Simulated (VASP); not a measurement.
# W16F (a cell with a defect) in VASP: single point with LDA

Aim: the single point of W16F (a cell with a defect) with LDA.

All numbers are computed with VASP 6.6.1; they aren't measurements. Logs are shortened: lines on timing, memory, paths and dates and some standing lists are left out, and cuts for length are marked.

### Step 1. The cell of the first run

The cell holds a defect, 17 atoms: a = 6.320 Å, b = 6.320 Å, c = 6.320 Å, α = 90.00°, β = 90.00°, γ = 90.00°.

### Step 2. Single point, LDA

Input file INCAR:

```
SYSTEM = W16F
PREC = Accurate
ENCUT = 520
EDIFF = 1E-6
ISMEAR = -1
SIGMA = 0.1
LREAL = Auto
LASPH = .True.
NELM = 100
ALGO = Normal
ISIF = 2
LWAVE = .False.
LCHARG = .False.
GGA = CA
NBANDS = 130
```

Input file KPOINTS:

```
regular mesh
0
Gamma
  2 2 2
  0 0 0
```

Input file POSCAR:

```
W16F
1.0
    6.3200000000      0.0000000000      0.0000000000
    0.0000000000      6.3200000000      0.0000000000
    0.0000000000      0.0000000000      6.3200000000
W F
16 1
Direct
   -0.0008529023     -0.0000861119     -0.0023671592
    0.5046095479     -0.0000869993     -0.0049608242
   -0.0214153719      0.4999259857     -0.0279487317
   -0.0008474020     -0.0000865299      0.5022227543
    0.2719073028      0.2220264058      0.2499363727
    0.5033525549      0.4999140686     -0.0027199793
    0.5046181527     -0.0000869764      0.5048321764
    0.7471941522      0.2472812725      0.2499263342
   -0.0213688692      0.4999246427      0.5277579685
    0.2718497337      0.7777548659      0.2499351117
    0.2514120036      0.2476348799      0.7499250249
    0.5033674942      0.4999143969      0.5025695556
    0.7471719039      0.7525438166      0.2499266864
    0.7459620730      0.2450252037      0.7499236947
    0.2514085372      0.7521992285      0.7499245753
    0.7459502380      0.7548235405      0.7499236386
    0.1253766510      0.4998585101      0.2498775009
```

Potentials or basis: VASP PAW LDA potentials, release 64 (W_sv, F).

Launch:

```bash
cat potpaw_LDA.64/W_sv/POTCAR potpaw_LDA.64/F/POTCAR > POTCAR
mpirun -np 1 vasp_std > vasp.out
```

OUTCAR:

```text
SYSTEM = W16F
   PREC = Accurate
   ENCUT = 520
   EDIFF = 1E-6
   ISMEAR = -1
   LREAL = Auto
   LASPH = .True.
   NELM = 100
   ISIF = 2
   GGA = CA

 ion  position               nearest neighbor table
   1  0.999  1.000  0.998-  16 2.72  14 2.72  15 2.73  11 2.73  10 2.74   5 2.74   8 2.74  13 2.74
                             2 3.13   4 3.13   3 3.17   3 3.17   4 3.19   2 3.19
   2  0.505  1.000  0.995-   5 2.59  10 2.59  16 2.67  14 2.67  13 2.72   8 2.72  15 2.72  11 2.72
                             7 3.10   1 3.13   6 3.16   6 3.16   1 3.19   7 3.22
   3  0.979  0.500  0.972-  17 1.99  14 2.59  16 2.59  15 2.74  11 2.74  13 2.79   8 2.79   9 2.81
                             6 3.01  10 3.10   5 3.10   1 3.17   1 3.17   6 3.32
   4  0.999  1.000  0.502-  16 2.72  14 2.72  15 2.73  11 2.73  10 2.74   5 2.74   8 2.74  13 2.74
                             7 3.13   1 3.13   9 3.17   9 3.17   1 3.19   7 3.19
   5  0.272  0.222  0.250-  17 1.99   2 2.59   7 2.59   4 2.74   1 2.74  12 2.79   6 2.79  10 2.81
                             8 3.01   9 3.10   3 3.10  11 3.17  11 3.17   8 3.32
   6  0.503  0.500  0.997-  14 2.72  16 2.72  13 2.73   8 2.73  11 2.74  15 2.74  10 2.79   5 2.79
                             3 3.01  12 3.13   2 3.16   2 3.16  12 3.19   3 3.32
   7  0.505  1.000  0.505-   5 2.59  10 2.59  16 2.67  14 2.67  13 2.72   8 2.72  15 2.72  11 2.72
                             2 3.10   4 3.13  12 3.16  12 3.16   4 3.19   2 3.22
   8  0.747  0.247  0.250-   2 2.72   7 2.72  12 2.73   6 2.73   1 2.74   4 2.74   9 2.79   3 2.79
                             5 3.01  13 3.13  14 3.16  14 3.16  13 3.19   5 3.32
   9  0.979  0.500  0.528-  17 1.99  14 2.59  16 2.59  15 2.74  11 2.74  13 2.79   8 2.79   3 2.81
                            12 3.01  10 3.10   5 3.10   4 3.17   4 3.17  12 3.32
  10  0.272  0.778  0.250-  17 1.99   2 2.59   7 2.59   4 2.74   1 2.74  12 2.79   6 2.79   5 2.81
                            13 3.01   9 3.10   3 3.10  15 3.17  15 3.17  13 3.32
  11  0.251  0.248  0.750-   7 2.72   2 2.72   4 2.73   1 2.73   9 2.74   3 2.74   6 2.74  12 2.74
                            14 3.13  15 3.13   5 3.17   5 3.17  15 3.19  14 3.19
  12  0.503  0.500  0.503-  14 2.72  16 2.72  13 2.73   8 2.73  11 2.74  15 2.74   5 2.79  10 2.79
                             9 3.01   6 3.13   7 3.16   7 3.16   6 3.19   9 3.32
  13  0.747  0.753  0.250-   2 2.72   7 2.72  12 2.73   6 2.73   1 2.74   4 2.74   9 2.79   3 2.79
                            10 3.01   8 3.13  16 3.16  16 3.16   8 3.19  10 3.32
  14  0.746  0.245  0.750-   3 2.59   9 2.59   7 2.67   2 2.67  12 2.72   6 2.72   4 2.72   1 2.72
                            16 3.10  11 3.13   8 3.16   8 3.16  11 3.19  16 3.22
  15  0.251  0.752  0.750-   7 2.72   2 2.72   4 2.73   1 2.73   9 2.74   3 2.74   6 2.74  12 2.74
                            16 3.13  11 3.13  10 3.17  10 3.17  11 3.19  16 3.19
  16  0.746  0.755  0.750-   3 2.59   9 2.59   7 2.67   2 2.67  12 2.72   6 2.72   4 2.72   1 2.72
                            14 3.10  15 3.13  13 3.16  13 3.16  15 3.19  14 3.22
  17  0.125  0.500  0.250-   5 1.99  10 1.99   3 1.99   9 1.99

  LATTYP: Found a simple cubic cell.
 ALAT       =     6.3200000000

  Lattice vectors:

 A1 = (   6.3200000000,   0.0000000000,   0.0000000000)
 A2 = (   0.0000000000,   6.3200000000,   0.0000000000)
 A3 = (   0.0000000000,   0.0000000000,   6.3200000000)

Analysis of symmetry for initial positions (statically):
=====================================================================
 Subroutine PRICEL returns:
 Original cell was already a primitive cell.

 Routine SETGRP: Setting up the symmetry group for a
 simple cubic supercell.

 Subroutine GETGRP returns: Found  1 space group operations
 (whereof  1 operations were pure point group operations)
 out of a pool of 48 trial point group operations.

The static configuration has the point symmetry C_1 .

Analysis of symmetry for dynamics (positions and initial velocities):
=====================================================================
 Subroutine PRICEL returns:
 Original cell was already a primitive cell.

 Routine SETGRP: Setting up the symmetry group for a
 simple cubic supercell.

 Subroutine GETGRP returns: Found  1 space group operations
 (whereof  1 operations were pure point group operations)
 out of a pool of 48 trial point group operations.

The dynamic configuration has the point symmetry C_1 .

 Subroutine INISYM returns: Found  1 space group operations
 (whereof  1 operations are pure point group operations),
 and found     1 'primitive' translations

----------------------------------------------------------------------------------------

                                     Primitive cell

  volume of cell :     252.4360

  direct lattice vectors                    reciprocal lattice vectors
     6.320000000  0.000000000  0.000000000     0.158227848  0.000000000  0.000000000
     0.000000000  6.320000000  0.000000000     0.000000000  0.158227848  0.000000000
[... 61 lines left out ...]

  Shift w.r.t. Gamma in fractional coordinates (k-lattice)
     0.000000000  0.000000000  0.000000000

 Subroutine IBZKPT returns following result:
 ===========================================

 Found      8 irreducible k-points:

 Following reciprocal coordinates:
            Coordinates               Weight
  0.000000  0.000000  0.000000      1.000000
  0.500000  0.000000  0.000000      1.000000
  0.000000  0.500000  0.000000      1.000000
  0.000000  0.000000  0.500000      1.000000
  0.500000  0.500000  0.000000      1.000000
  0.000000  0.500000  0.500000      1.000000
  0.500000  0.000000  0.500000      1.000000
  0.500000  0.500000  0.500000      1.000000
   k-points           NKPTS =      8   k-points in BZ     NKDIM =      8   number of bands    NBANDS=    130
   number of dos      NEDOS =    301   number of ions     NIONS =     17
   total plane-waves  NPLWV = 110592
   dimension x,y,z NGX =    48 NGY =   48 NGZ =   48
   dimension x,y,z NGXF=    96 NGYF=   96 NGZF=   96
   ions per type =              16   1
   NGX,Y,Z   is equivalent  to a cutoff of  12.63, 12.63, 12.63 a.u.
   NGXF,Y,Z  is equivalent  to a cutoff of  25.25, 25.25, 25.25 a.u.
 SYSTEM =  W16F
   PREC   = accura    normal or accurate (medium, high low for compatibility)
   ISTART =      0    job   : 0-new  1-cont  2-samecut
   ICHARG =      2    charge: 1-file 2-atom 10-const
   ISPIN  =      1    spin polarized calculation?
   LNONCOLLINEAR =      F non collinear calculations
   LSORBIT =      F    spin-orbit coupling
   LASPH  =      T    aspherical Exc in radial PAW
   ENCUT  =  520.0 eV  38.22 Ry    6.18 a.u.  11.75 11.75 11.75*2*pi/ulx,y,z
   NELM   =    100;   NELMIN=  2; NELMDL= -5     # of ELM steps
   EDIFF  = 0.1E-05   stopping-criterion for ELM
   LREAL  =      T    real-space projection
   EDIFFG = 0.1E-04   stopping-criterion for IOM
   NSW    =      0    number of steps for IOM
   IBRION =     -1    ionic relax: 0-MD 1-quasi-New 2-CG
   NFREE  =      0    steps in history (QN), initial steepest desc. (CG)
   ISIF   =      2    stress and relaxation
   ISYM   =      2    0-nonsym 1-usesym 2-fastsym
   POTIM  = 0.5000    time-step for ionic-motion
   TEBEG  =    0.0;   TEEND  =   0.0 temperature during run
   PSTRESS=    0.0 pullay stress
   NELECT =     231.0000    total number of electrons
   NUPDOWN=      -1.0000    fix difference up-down
   EMIN   =  10.00;   EMAX   =-10.00  energy-range for DOS
   EFERMI =   0.00;   METHOD = LEGACY
   ISMEAR =    -1;   SIGMA  =   0.10  broadening in eV -4-tet -1-fermi 0-gaus
   EFERMI_NEDOS =   21; number of points for ismear=-14 and -15
   IALGO  =     38    algorithm
   IMIX   =      4    mixing-type and parameters
     AMIX     =   0.40;   BMIX     =  1.00
     AMIX_MAG =   1.60;   BMIX_MAG =  1.00
  volume/ion in A,a.u.               =      14.85       100.21
  Fermi-wavevector in a.u.,A,eV,Ry     =   1.589382  3.003497 34.370175  2.526137
  Thomas-Fermi vector in A             =   2.688240
   LORBIT       =      0    0 simple, 1 ext, 2 COOP (PROOUT), +10 PAW based schemes
   GGA     = CA    functional components
   LHFCALC =     F    Hartree Fock is set to
   AEXX    =    0.0000 exact exchange contribution
   IVDW    =     0    specifies the selected vdW correction
   LEPSILON=     F    determine dielectric tensor
   LRPA    =     F    only Hartree local field effects (RPA)
 non-spin polarized calculation
  energy-cutoff  :      520.00
  volume of cell :      252.44
 maximum number of plane-waves:      6859
 NGX is ok and might be reduce to    48

 number of electron     230.9999986 magnetization

 Free energy of the ion-electron system (eV)
  ---------------------------------------------------
  ext. energy  EPLUGINS =         0.00000000
  ---------------------------------------------------
  free energy    TOTEN  =      -225.97481510 eV

  energy without entropy =     -225.72295804  energy(sigma->0) =     -225.84888657

 E-fermi :  11.7002     XC(G=0): -13.9660

 val. band max:       11.6638585176   @ k =   0.0000   0.5000   0.0000
 cond. band min:      11.7567814144   @ k =   0.0000   0.0000   0.0000
 fundamental gap:      0.0929228968
 Fermi energy:        11.7002106652

 k-point     1 :       0.0000    0.0000    0.0000
  band No.  band energies     occupation
      1     -62.0460      2.00000
      2     -62.0114      2.00000
      3     -61.9808      2.00000
      4     -61.9804      2.00000
      5     -61.8680      2.00000
      6     -61.8198      2.00000
[... 1029 lines left out ...]
    126      14.0078      0.00000
    127      14.0489      0.00000
 [bands above 127 left out]

------------------------ aborting loop because EDIFF is reached ----------------------------------------

  FORCE on cell =-STRESS in cart. coord.  units (eV):
  Direction    XX          YY          ZZ          XY          YZ          ZX
  --------------------------------------------------------------------------------------
  -------------------------------------------------------------------------------------
  Total       12.3140211      9.9229705      9.8637881     -0.0070491     -0.0002010      0.0072853
  in kB       78.1554449     62.9797669     62.6041438     -0.0447394     -0.0012758      0.0462388
  external PRESSURE =      67.9131185 kB  Pullay stress =       0.0000000 kB

 VOLUME and BASIS-vectors are now :
 -----------------------------------------------------------------------------
  energy-cutoff  :      520.00
  volume of cell :      252.44
      direct lattice vectors                 reciprocal lattice vectors
     6.320000000  0.000000000  0.000000000     0.158227848  0.000000000  0.000000000
     0.000000000  6.320000000  0.000000000     0.000000000  0.158227848  0.000000000
     0.000000000  0.000000000  6.320000000     0.000000000  0.000000000  0.158227848

 POSITION                                       TOTAL-FORCE (eV/Angst)
 -----------------------------------------------------------------------------------
      6.31461      6.31946      6.30504        -0.047710      0.000385      0.037667
      3.18913      6.31945      6.28865        -0.014466     -0.000963     -0.004449
      6.18465      3.15953      6.14336        -0.057446      0.000300     -0.094891
      6.31464      6.31945      3.17405        -0.047625      0.000413     -0.037837
      1.71845      1.40321      1.57960         0.065330     -0.104180     -0.000247
      3.18119      3.15946      6.30281         0.000281     -0.000002      0.058901
[... 9 lines left out ...]
      4.71441      4.77048      4.73952         0.011309      0.005673     -0.000710
      0.79238      3.15911      1.57923        -0.006655      0.001329      0.001129
 -----------------------------------------------------------------------------------
    total drift:                                0.005989     -0.000548     -0.000485

  FREE ENERGIE OF THE ION-ELECTRON SYSTEM (eV)
  ---------------------------------------------------
  free  energy   TOTEN  =      -225.9748150972 eV

  energy  without entropy=     -225.7229580437  energy(sigma->0) =     -225.84888657
```

Wall time 8.3 min (1 thread of Intel Xeon 8481C, shared host); peak memory 0.37 GiB.

What came out:

* Free energy: -225.9748 eV
* Pressure: 6.8 GPa
* Largest force: 0.123 eV/Å
* Band gap on the k mesh: zero (an odd number of electrons rules out a gap without spin polarisation)

Forces in eV/Å, atoms in the order of the input:
```
W   -0.048  0.000  0.038
W   -0.014 -0.001 -0.004
W   -0.057  0.000 -0.095
W   -0.048  0.000 -0.038
W    0.065 -0.104  0.000
W    0.000  0.000  0.059
W   -0.015 -0.001  0.004
W    0.000  0.058  0.000
W   -0.059  0.001  0.096
W    0.066  0.104  0.000
W    0.047  0.036  0.000
W   -0.002  0.000 -0.059
W    0.002 -0.058  0.000
W    0.010 -0.007 -0.001
W    0.047 -0.035  0.000
W    0.011  0.006 -0.001
F   -0.007  0.001  0.001
```

Levels at points of the mesh, in eV from the Fermi level:
| k point | band 114 | band 115 | band 116 | band 117 | band 118 | band 119 |
| --- | --- | --- | --- | --- | --- | --- |
| (0.00, 0.00, 0.00) | 0.06 | 0.10 | 0.10 | 0.60 | 0.78 | 0.83 |
| (0.50, 0.00, 0.00) | -0.79 | -0.23 | -0.17 | 0.24 | 0.41 | 0.69 |
| (0.00, 0.50, 0.00) | -0.82 | -0.05 | -0.04 | 0.25 | 0.44 | 0.78 |
| (0.00, 0.00, 0.50) | -0.82 | -0.05 | -0.04 | 0.25 | 0.44 | 0.78 |
| (0.50, 0.50, 0.00) | -0.55 | -0.40 | -0.24 | 0.14 | 0.32 | 0.61 |
| (0.00, 0.50, 0.50) | -0.85 | -0.34 | -0.30 | 0.13 | 0.13 | 0.46 |
| (0.50, 0.00, 0.50) | -0.55 | -0.40 | -0.24 | 0.14 | 0.32 | 0.61 |
| (0.50, 0.50, 0.50) | -1.50 | -1.50 | 0.94 | 1.26 | 1.26 | 1.80 |

Caveat: the k points lie up to 0.50 Å⁻¹ apart, too coarse for converged energies and pressures of a metal; spin-orbit coupling is left out, which moves the levels of the heavy elements.

The gap in the log of VASP goes by the Fermi energy; the results here count the filled bands.